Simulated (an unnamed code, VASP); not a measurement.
## One calculation of Zn3Cu, two programs

```
CELL_PARAMETERS angstrom
-2.56245 2.56245 2.56245
2.56245 -2.56245 2.56245
2.56245 2.56245 -2.56245
ATOMIC_POSITIONS crystal
Zn 0.00000 0.50000 0.50000
Zn 0.50000 0.00000 0.50000
Zn 0.50000 0.50000 0.00000
Cu 0.00000 0.00000 0.00000
```

Change from the starting cell: species swapped into the Sb3Au type (Im-3m, No. 229).

Alike in both runs: functional PBE; k mesh 12 × 12 × 12; occupations gaussian, width 0.1 eV; no spin polarisation.

The unnamed code relaxed the structure, and its values are those at the end. VASP's run is a single point on that final structure, the one shown.

```csv
,VASP,unnamed code
version,VASP 6.6.1,unnamed code
potentials or method,"VASP PAW PBE potentials, release 64 (Zn, Cu), cutoff 600 eV","scalar-relativistic, plane waves, PAW"
valence electrons in the cell,47,55
```

The unnamed code gave:

| Item | Value |
| --- | --- |
| gap on the k mesh at the Fermi level (eV) | none |
| pressure (GPa) | 0.0 |

Problem. What did VASP give for the same quantities?

Solution. gap on the k mesh at the Fermi level (eV): none; pressure (GPa): 0.2.

A gap of «none» marks a metal or a gap that the smearing closes. VASP's potentials hold 47 valence electrons a cell and the unnamed code's 55, so a difference there can come from the potentials and not from the codes.

How long it took:

|  | unnamed code | VASP |
| --- | --- | --- |
| wall time | 28 s | not given |
| run on | 1 thread | 1 core |
| processor | AMD EPYC 7R32 (Zen 2) | Intel Xeon 6975P-C (Granite Rapids) |
| launch command | `dft run input.yaml --threads 1 --pin off --max-ram 2560MiB --backend cpu --events-out ev --progress --plain --runs-dir out` | `mpirun -np 1 vasp_std > vasp.out` |

Each run was timed once on a host shared with other jobs, which can slow it. The unnamed code's time covers its whole relaxation, of 4 steps. The unnamed code was a development build. These times show the scale of the cost.
